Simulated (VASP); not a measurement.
# AlAs (F-43m) in VASP: further runs

AlAs is run at these levels: PBE, r2SCAN, PBEsol-based screened hybrid with 25 % exact exchange, PBE-based screened hybrid with 25 % exact exchange; tasks: single point.

Program: VASP 6.6.1. These are calculated values, not measurements. Logs are shortened: lines on timing, memory, paths and dates and some standing lists are left out, and cuts for length are marked.

## Step 1: The cell of the first run

The structure is cubic, space group F-43m (No. 216). The conventional cell has a = 5.661 Å, b = 5.661 Å, c = 5.661 Å, α = 90.00°, β = 90.00°, γ = 90.00°. Within 3.2 Å of As (site symmetry -43m) lie 4 Al at 2.45 Å. Al (site symmetry -43m) has 4 As at 2.45 Å within 3.2 Å.

## Step 2: Single point, PBE

Input file INCAR:

```
SYSTEM = AlAs
  PREC = Accurate
  ENCUT = 500
  EDIFF = 1E-6
  ISMEAR = 0
  SIGMA = 0.023
  LREAL = .False.
  LASPH = .True.
  NELM = 120
  ALGO = Normal
  ISIF = 2
  LWAVE = .False.
  LCHARG = .False.
  GGA = PE
  NBANDS = 11
  GGA_COMPAT = .False.
```

Input file KPOINTS:

```
regular mesh
0
Gamma
  8 8 8
  0 0 0
```

Input file POSCAR:

```
AlAs
1.0
    0.0000000000      2.8304000000      2.8304000000
    2.8304000000      0.0000000000      2.8304000000
    2.8304000000      2.8304000000      0.0000000000
As Al
1 1
Direct
    0.7500000000      0.7500000000      0.7500000000
    0.0000000000      0.0000000000      0.0000000000
```

Potentials or basis: VASP PAW PBE potentials, release 64 (As, Al).

On the command line:

```sh
> cat potpaw_PBE.64/As/POTCAR potpaw_PBE.64/Al/POTCAR > POTCAR
> mpirun -np 1 vasp_std > vasp.out
```

OUTCAR:

```text
SYSTEM = AlAs
   PREC = Accurate
   ENCUT = 500
   EDIFF = 1E-6
   ISMEAR = 0
   LREAL = .False.
   LASPH = .True.
   NELM = 120
   ISIF = 2
   GGA = PE

 ion  position               nearest neighbor table
   1  0.750  0.750  0.750-   2 2.45   2 2.45   2 2.45   2 2.45
   2  0.000  0.000  0.000-   1 2.45   1 2.45   1 2.45   1 2.45

  LATTYP: Found a face centered cubic cell.
 ALAT       =     5.6608000000

  Lattice vectors:

 A1 = (   0.0000000000,   2.8304000000,   2.8304000000)
 A2 = (   2.8304000000,   0.0000000000,   2.8304000000)
 A3 = (   2.8304000000,   2.8304000000,   0.0000000000)

Analysis of symmetry for initial positions (statically):
=====================================================================
 Subroutine PRICEL returns:
 Original cell was already a primitive cell.

 Routine SETGRP: Setting up the symmetry group for a
 face centered cubic supercell.

 Subroutine GETGRP returns: Found 24 space group operations
 (whereof 24 operations were pure point group operations)
 out of a pool of 48 trial point group operations.

The static configuration has the point symmetry T_d .

Analysis of symmetry for dynamics (positions and initial velocities):
=====================================================================
 Subroutine PRICEL returns:
 Original cell was already a primitive cell.

 Routine SETGRP: Setting up the symmetry group for a
 face centered cubic supercell.

 Subroutine GETGRP returns: Found 24 space group operations
 (whereof 24 operations were pure point group operations)
 out of a pool of 48 trial point group operations.

The dynamic configuration has the point symmetry T_d .

 Subroutine INISYM returns: Found 24 space group operations
 (whereof 24 operations are pure point group operations),
 and found     1 'primitive' translations

----------------------------------------------------------------------------------------

                                     Primitive cell

  volume of cell :      45.3496

  direct lattice vectors                    reciprocal lattice vectors
     0.000000000  2.830400000  2.830400000    -0.176653477  0.176653477  0.176653477
     2.830400000  0.000000000  2.830400000     0.176653477 -0.176653477  0.176653477
     2.830400000  2.830400000  0.000000000     0.176653477  0.176653477 -0.176653477

  length of vectors
     4.002790067  4.002790067  4.002790067     0.305972797  0.305972797  0.305972797

  position of ions in fractional coordinates (direct lattice)
     0.750000000  0.750000000  0.750000000
     0.000000000  0.000000000  0.000000000

  ion indices of the primitive-cell ions
   primitive index   ion index
                 1           1
[... 79 lines left out ...]
   ISIF   =      2    stress and relaxation
   ISYM   =      2    0-nonsym 1-usesym 2-fastsym
   POTIM  = 0.5000    time-step for ionic-motion
   TEBEG  =    0.0;   TEEND  =   0.0 temperature during run
   PSTRESS=    0.0 pullay stress
   NELECT =       8.0000    total number of electrons
   NUPDOWN=      -1.0000    fix difference up-down
   EMIN   =  10.00;   EMAX   =-10.00  energy-range for DOS
   EFERMI =   0.00;   METHOD = LEGACY
   ISMEAR =     0;   SIGMA  =   0.02  broadening in eV -4-tet -1-fermi 0-gaus
   EFERMI_NEDOS =   21; number of points for ismear=-14 and -15
   IALGO  =     38    algorithm
   IMIX   =      4    mixing-type and parameters
     AMIX     =   0.40;   BMIX     =  1.00
     AMIX_MAG =   1.60;   BMIX_MAG =  1.00
  volume/ion in A,a.u.               =      22.67       153.02
  Fermi-wavevector in a.u.,A,eV,Ry     =   0.918150  1.735052 11.469706  0.843000
  Thomas-Fermi vector in A             =   2.043199
   LORBIT       =      0    0 simple, 1 ext, 2 COOP (PROOUT), +10 PAW based schemes
   GGA     = PE    functional components
   LHFCALC =     F    Hartree Fock is set to
   AEXX    =    0.0000 exact exchange contribution
   IVDW    =     0    specifies the selected vdW correction
   LEPSILON=     F    determine dielectric tensor
   LRPA    =     F    only Hartree local field effects (RPA)
 non-spin polarized calculation
 Gauss-broadening in eV      SIGMA  =   0.02
  energy-cutoff  :      500.00
  volume of cell :       45.35
 maximum number of plane-waves:      1174
 NGX is ok and might be reduce to    30
   NGX = 15   NGY = 15   NGZ = 15

 number of electron       8.0000000 magnetization

 Free energy of the ion-electron system (eV)
  ---------------------------------------------------
  ext. energy  EPLUGINS =         0.00000000
  ---------------------------------------------------
  free energy    TOTEN  =        -9.37337491 eV

  energy without entropy =       -9.37337491  energy(sigma->0) =       -9.37337491

 E-fermi :   4.0306     XC(G=0):  -9.0416

 val. band max:        3.8894435197   @ k =   0.0000   0.0000   0.0000
 cond. band min:       5.3241035170   @ k =   0.5000   0.5000   0.0000
 fundamental gap:      1.4346599974
 Fermi energy:         4.0306030621

 k-point     1 :       0.0000    0.0000    0.0000
  band No.  band energies     occupation
      1      -7.9754      2.00000
      2       3.8894      2.00000
      3       3.8894      2.00000
      4       3.8894      2.00000
      5       5.9506      0.00000
      6       8.1766      0.00000
      7       8.1766      0.00000
      8       8.1766      0.00000
      9      12.7603      0.00000
     10      12.9008      0.00000
     11      12.9008      0.00000
[... 309 lines left out ...]
 k-point    24 :      -0.3750    0.2500    0.1250
  band No.  band energies     occupation
      1      -6.2915      2.00000
      2      -1.3725      2.00000
      3       1.1989      2.00000
      4       2.3470      2.00000
      5       7.5594      0.00000
      6       8.1347      0.00000
      7      10.5704      0.00000
      8      11.5338      0.00000
      9      12.2501      0.00000
     10      14.9028      0.00000
     11      16.1901      0.00000

 [... further k-points ...]
[... 5 lines left out ...]
  --------------------------------------------------------------------------------------
  -------------------------------------------------------------------------------------
  Total        0.7846644      0.7846644      0.7846644      0.0000000     -0.0000000      0.0000000
  in kB       27.7217780     27.7217780     27.7217780      0.0000000     -0.0000000      0.0000000
  external PRESSURE =      27.7217780 kB  Pullay stress =       0.0000000 kB

 VOLUME and BASIS-vectors are now :
 -----------------------------------------------------------------------------
  energy-cutoff  :      500.00
  volume of cell :       45.35
      direct lattice vectors                 reciprocal lattice vectors
     0.000000000  2.830400000  2.830400000    -0.176653477  0.176653477  0.176653477
     2.830400000  0.000000000  2.830400000     0.176653477 -0.176653477  0.176653477
     2.830400000  2.830400000  0.000000000     0.176653477  0.176653477 -0.176653477

 POSITION                                       TOTAL-FORCE (eV/Angst)
 -----------------------------------------------------------------------------------
      4.24560      4.24560      4.24560        -0.000000     -0.000000     -0.000000
      0.00000      0.00000      0.00000         0.000000      0.000000      0.000000
 -----------------------------------------------------------------------------------
    total drift:                                0.000000      0.000000      0.000000

  FREE ENERGIE OF THE ION-ELECTRON SYSTEM (eV)
  ---------------------------------------------------
  free  energy   TOTEN  =        -9.3733749064 eV

  energy  without entropy=       -9.3733749064  energy(sigma->0) =       -9.37337491
```

stdout:

```text
POSCAR found type information on POSCAR AsAl
 POSCAR found :  2 types and       2 ions
 scaLAPACK will be used
 LDA part: xc-table for (Slater+PW92), standard interpolation
 POSCAR, INCAR and KPOINTS ok, starting setup
 FFT: planning ... GRIDC
 FFT: planning ... GRID_SOFT
 FFT: planning ... GRID
 WAVECAR not read
 entering main loop
```

Wall time 14 s (1 thread of Intel Xeon Platinum 8259CL at 2.50GHz (Skylake/Cascade Lake), shared host); peak memory 0.17 GiB.

What came out:

| Quantity | Value |
| --- | --- |
| Free energy | -9.3734 eV |
| Pressure | 2.8 GPa |
| Band gap on the k mesh | 1.43 eV (least direct gap 2.06 eV) |

Levels at points of the mesh, in eV from the valence-band top:
| k point | band 2 | band 3 | band 4 | band 5 | band 6 | band 7 |
| --- | --- | --- | --- | --- | --- | --- |
| (0.00, 0.00, 0.00) | 0.00 | 0.00 | 0.00 | 2.06 | 4.29 | 4.29 |
| (0.50, 0.00, 0.00) | -5.57 | -0.83 | -0.83 | 2.14 | 4.68 | 4.68 |
| (0.50, 0.50, 0.00) | -5.43 | -2.17 | -2.17 | 1.43 | 2.29 | 10.34 |

A k mesh can miss the band edges.

## Step 3: Single point, PBE

INCAR, as its differences from that of step 2:

```diff
@@ -5,3 +5,3 @@
   ISMEAR = 0
-  SIGMA = 0.023
+  SIGMA = 0.024
   LREAL = .False.
```

KPOINTS is that of step 2.

POSCAR is that of step 2.

Potentials or basis: VASP PAW PBE potentials, release 64 (As, Al).

On the command line:

```sh
> cat potpaw_PBE.64/As/POTCAR potpaw_PBE.64/Al/POTCAR > POTCAR
> mpirun -np 1 vasp_std > vasp.out
```

It took 12 s on 1 thread of Intel Xeon Platinum 8259CL at 2.50GHz (Skylake/Cascade Lake), shared host; peak memory 0.17 GiB.

It converged, with:

```yaml
Free_energy: -9.3734 eV
Pressure: 2.8 GPa
Band_gap_on_the_k_mesh: 1.43 eV (least direct gap 2.06 eV)
```

Levels at points of the mesh, in eV from the valence-band top:
| k point | band 1 | band 2 | band 3 | band 4 | band 5 | band 6 | band 7 | band 8 |
| --- | --- | --- | --- | --- | --- | --- | --- | --- |
| (0.00, 0.00, 0.00) | -11.86 | 0.00 | 0.00 | 0.00 | 2.06 | 4.29 | 4.29 | 4.29 |
| (0.50, 0.00, 0.00) | -10.44 | -5.57 | -0.83 | -0.83 | 2.14 | 4.68 | 4.68 | 7.75 |
| (0.50, 0.50, 0.00) | -9.89 | -5.43 | -2.17 | -2.17 | 1.43 | 2.29 | 10.34 | 10.34 |

A k mesh can miss the band edges. A hybrid or GW would open this gap; PBE tends to underestimate it.

## Step 4: Single point, r2SCAN, non-collinear spin, zero start, spin-orbit coupling

POSCAR is that of step 3.

Input file INCAR.step1:

```
SYSTEM = AlAs
ALGO = Normal
EDIFF = 1E-5
ENCUT = 550
GGA = PE
GGA_COMPAT = .False.
ISMEAR = -1
LASPH = .True.
LCHARG = .False.
LREAL = .False.
LSORBIT = .True.
LWAVE = .True.
MAGMOM = 0 0 0 0 0 0
NBANDS = 20
NELM = 200
PREC = Accurate
SIGMA = 0.05
```

Input file INCAR.step2:

```
SYSTEM = AlAs
ALGO = Normal
EDIFF = 1E-6
ENCUT = 550
GGA_COMPAT = .False.
ISIF = 2
ISMEAR = -1
ISTART = 1
LASPH = .True.
LCHARG = .False.
LMIXTAU = .True.
LORBIT = 11
LORBMOM = .True.
LREAL = .False.
LSORBIT = .True.
LWAVE = .False.
MAGMOM = 0 0 0 0 0 0
METAGGA = R2SCAN
NBANDS = 20
NELM = 200
PREC = Accurate
SIGMA = 0.05
```

Input file KPOINTS:

```
k-points
0
Gamma
  6 6 6
  0 0 0
```

On the command line:

```sh
> cat potpaw_PBE.64/As/POTCAR potpaw_PBE.64/Al/POTCAR > POTCAR
> cp INCAR.step1 INCAR
> mpirun -np 1 vasp_ncl > vasp.out
> cp INCAR.step2 INCAR
> mpirun -np 1 vasp_ncl > vasp.out
```

It took 3.1 min on 1 thread of Intel Xeon Platinum 8259CL at 2.50GHz (Skylake/Cascade Lake), shared host; peak memory 0.37 GiB.

Results (log left out):

* Free energy: -22.6971 eV
* Pressure: 0.7 GPa
* Net moment: 0.00 μB per cell
* Valence electrons inside the program's atomic spheres: As 2.95; Al 0.78

Moments on the atoms (μB; x, y, z):
```
As  0.00 0.00 0.00
Al  0.00 0.00 0.00
```

Caveat: the PAW data sets were made with another functional, which shifts forces and pressure a little.

## Step 5: Single point, PBEsol-based screened hybrid with 25 % exact exchange

POSCAR is that of step 4.

Input file INCAR.step1:

```
SYSTEM = AlAs
ALGO = Normal
EDIFF = 1E-5
ENCUT = 400
GGA = PE
GGA_COMPAT = .False.
ISIF = 2
ISMEAR = -1
LASPH = .True.
LCHARG = .False.
LREAL = .False.
LWAVE = .True.
NBANDS = 11
NELM = 120
PREC = Accurate
SIGMA = 0.05
```

Input file INCAR.step2:

```
SYSTEM = AlAs
AEXX = 0.25
ALGO = Normal
EDIFF = 1E-6
ENCUT = 400
GGA = PS
GGA_COMPAT = .False.
HFSCREEN = 0.207
ISIF = 2
ISMEAR = -1
ISTART = 1
LASPH = .True.
LCHARG = .False.
LHFCALC = .True.
LREAL = .False.
LWAVE = .False.
NBANDS = 11
NELM = 120
PREC = Accurate
PRECFOCK = Normal
SIGMA = 0.05
```

Input file KPOINTS:

```
k-points
0
Gamma
  4 4 4
  0 0 0
```

On the command line:

```sh
> cat potpaw_PBE.64/As/POTCAR potpaw_PBE.64/Al/POTCAR > POTCAR
> cp INCAR.step1 INCAR
> mpirun -np 1 vasp_std > vasp.out
> cp INCAR.step2 INCAR
> mpirun -np 1 vasp_std > vasp.out
```

Run time: 76 s. Hardware: 1 thread of AMD EPYC 7R13 (Zen 3), shared host; peak memory 0.22 GiB.

The run converged. Its results:

| Quantity | Value |
| --- | --- |
| Free energy | -11.3266 eV |
| Pressure | -0.4 GPa |
| Band gap on the k mesh | 2.01 eV (least direct gap 2.88 eV) |

Levels at points of the mesh, in eV from the valence-band top:
```csv
k point,band 1,band 2,band 3,band 4,band 5,band 6,band 7,band 8,band 9
"(0.00, 0.00, 0.00)",-13.09,0.00,0.00,0.00,2.88,5.13,5.13,5.13,9.77
"(0.50, 0.00, 0.00)",-11.48,-6.14,-0.90,-0.90,2.88,5.52,5.52,8.59,12.28
"(0.50, 0.50, 0.00)",-10.85,-5.98,-2.38,-2.38,2.01,2.95,11.61,11.61,13.00
```

Caveat: the k points lie up to 0.48 Å⁻¹ apart; the PAW data sets were made with another functional, which shifts forces and pressure a little. A k mesh can miss the band edges.

## Step 6: Single point, PBE-based screened hybrid with 25 % exact exchange

POSCAR is that of step 5.

Input file INCAR.step1:

```
ALGO = Normal ; EDIFF = 1E-5
ENCUT = 400 ; GGA = PE
GGA_COMPAT = F ; ISIF = 2
ISMEAR = -1 ; LASPH = T
LCHARG = F ; LREAL = F
LWAVE = T ; NBANDS = 11
NELM = 120 ; PREC = Accurate
SIGMA = 0.05
```

Input file INCAR.step2:

```
AEXX = 0.25 ; ALGO = Normal
EDIFF = 1E-6 ; ENCUT = 400
GGA = PE ; GGA_COMPAT = F
HFSCREEN = 0.3 ; ISIF = 2
ISMEAR = -1 ; ISTART = 1
LASPH = T ; LCHARG = F
LHFCALC = T ; LREAL = F
LWAVE = F ; NBANDS = 11
NELM = 120 ; PREC = Accurate
PRECFOCK = Normal ; SIGMA = 0.05
```

Input file KPOINTS:

```
k-points
0
Gamma
  4 4 4
```

Potentials or basis: VASP PAW PBE potentials, release 64 (As, Al).

On the command line:

```sh
> cat potpaw_PBE.64/As/POTCAR potpaw_PBE.64/Al/POTCAR > POTCAR
> cp INCAR.step1 INCAR
> mpirun -np 1 vasp_std > vasp.out
> cp INCAR.step2 INCAR
> mpirun -np 1 vasp_std > vasp.out
```

It took 61 s on 1 thread of AMD EPYC 7R13 (Zen 3), shared host; peak memory 0.23 GiB.

The run converged. Its results:

```
Free energy            : -10.5578 eV
Pressure               : 1.1 GPa
Band gap on the k mesh : 1.93 eV (least direct gap 2.78 eV)
```

Levels at points of the mesh, in eV from the valence-band top:
```tsv
k point	band 2	band 3	band 4	band 5	band 6	band 7
(0.00, 0.00, 0.00)	0.00	0.00	0.00	2.78	4.95	4.95
(0.50, 0.00, 0.00)	-6.02	-0.89	-0.89	2.76	5.35	5.35
(0.50, 0.50, 0.00)	-5.88	-2.34	-2.34	1.93	2.82	11.41
```

Caveat: the k points lie up to 0.48 Å⁻¹ apart; the PAW data sets were made with another functional, which shifts forces and pressure a little.

## Step 7: Summary

| level | spin | k mesh | cutoff (eV) | smearing | grid for exact exchange (PRECFOCK) | share of exact exchange | screening parameter | gap on the mesh (eV) | pressure (GPa) |
| --- | --- | --- | --- | --- | --- | --- | --- | --- | --- |
| PBE | off | 8 × 8 × 8 | 500 | gaussian 0.023 eV | - | - | - | 1.43 | 2.8 |
| PBE | off | 8 × 8 × 8 | 500 | gaussian 0.024 eV | - | - | - | 1.43 | 2.8 |
| r2SCAN | non-collinear, zero start, SOC | 6 × 6 × 6 | 550 | fermi-dirac 0.05 eV | - | - | - | - | 0.7 |
| PBEsol-based screened hybrid with 25 % exact exchange | off | 4 × 4 × 4 | 400 | fermi-dirac 0.05 eV | Normal | 0.25 | 0.207 1/Å | 2.01 | -0.4 |
| PBE-based screened hybrid with 25 % exact exchange | off | 4 × 4 × 4 | 400 | fermi-dirac 0.05 eV | Normal | 0.25 | 0.3 1/Å | 1.93 | 1.1 |

Alike in all rows: task single point; potentials or basis VASP PAW PBE potentials, release 64 (As, Al); cell as given.

Caveats: some runs use coarse meshes; the PAW data sets were made with another functional, which shifts forces and pressure a little (at least some runs).

Total energies depend on the potentials used, so only differences within one code and one set of settings carry meaning.
